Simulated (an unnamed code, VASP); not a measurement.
**Mg2ZnO3 in VASP and in the unnamed code**

File INCAR:

```
SYSTEM = Mg2ZnO3
PREC = Accurate
ENCUT = 520
EDIFF = 1E-6
ISMEAR = 0
SIGMA = 0.01
LREAL = .FALSE.
LASPH = .TRUE.
NELM = 150
ALGO = Normal
ISIF = 2
LWAVE = .FALSE.
LCHARG = .FALSE.
LDAU = .TRUE.
LDAUTYPE = 2
LDAUL = -1 2 -1
LDAUU = 0 5 0
LDAUJ = 0 0 0
LDAUPRINT = 1
GGA = PS
NBANDS = 26
```

The input KPOINTS:

```
regular mesh
0
G
  12 12 4
  0 0 0
```

File POSCAR:

```
Mg2ZnO3
1.0
    3.0329990000      0.0000000000      0.0000000000
   -1.5164990000      2.6266540000      0.0000000000
    0.0000000000      0.0000000000      7.4033160000
Mg Zn O
2 1 3
Direct
    0.3333333333      0.6666666667      0.6658000000
    0.6666666667      0.3333333333      0.3342000000
    0.0000000000      0.0000000000      0.0000000000
    0.3333333333      0.6666666667      0.1726190000
    0.6666666667      0.3333333333      0.8273810000
    0.0000000000      0.0000000000      0.5000000000
```

Input for the unnamed code:

```yaml
crystal:
  lattice:
    - [3.032999, 0.0, 0.0]
    - [-1.516499, 2.626654, 0.0]
    - [0.0, 0.0, 7.403316]
  atoms:
    - { symbol: Mg, position: [0.3333333333333333, 0.6666666666666666, 0.6658] }
    - { symbol: Mg, position: [0.6666666666666666, 0.3333333333333333, 0.3342] }
    - { symbol: Zn, position: [0.0, 0.0, 0.0] }
    - { symbol: O, position: [0.3333333333333333, 0.6666666666666666, 0.172619] }
    - { symbol: O, position: [0.6666666666666666, 0.3333333333333333, 0.827381] }
    - { symbol: O, position: [0.0, 0.0, 0.5] }
basis:
  ecutwfc: 550.0
kpoints:
  mp_grid:
    grid: [12, 12, 4]
hamiltonian:
  xc: pbesol
  hubbard:
    - { species: Zn, l: d, u_eff: 5.0 }
scf:
  convergence:
    dr2_threshold: 1.0e-09
  occupations:
    method: gaussian
    width: 0.01
output:
  eigenvalues: true
```

Alike in both runs: task single point; functional PBEsol; k mesh 12 × 12 × 4; occupations gaussian, width 0.01 eV; no spin polarisation; Hubbard terms Zn d U = 5.0 eV.

|  | VASP | unnamed code |
| --- | --- | --- |
| version | VASP 6.6.1 | unnamed code |
| potentials or method | VASP PAW PBE potentials, release 64 (Mg, Zn, O), cutoff 520 eV | plane waves, PAW |
| valence electrons in the cell | 34 | 50 |

The unnamed code gave:

- gap on the k mesh at the Fermi level (eV): 2.98

Task: Which values does VASP return?

Result: gap on the k mesh at the Fermi level (eV): 3.06.

VASP's potentials were made for PBE, not for PBEsol. The programs project onto different local orbitals, so the same U acts differently, and such runs can settle in different states. VASP's potentials hold 34 valence electrons a cell and the unnamed code's 50, so a difference there can come from the potentials and not from the codes.
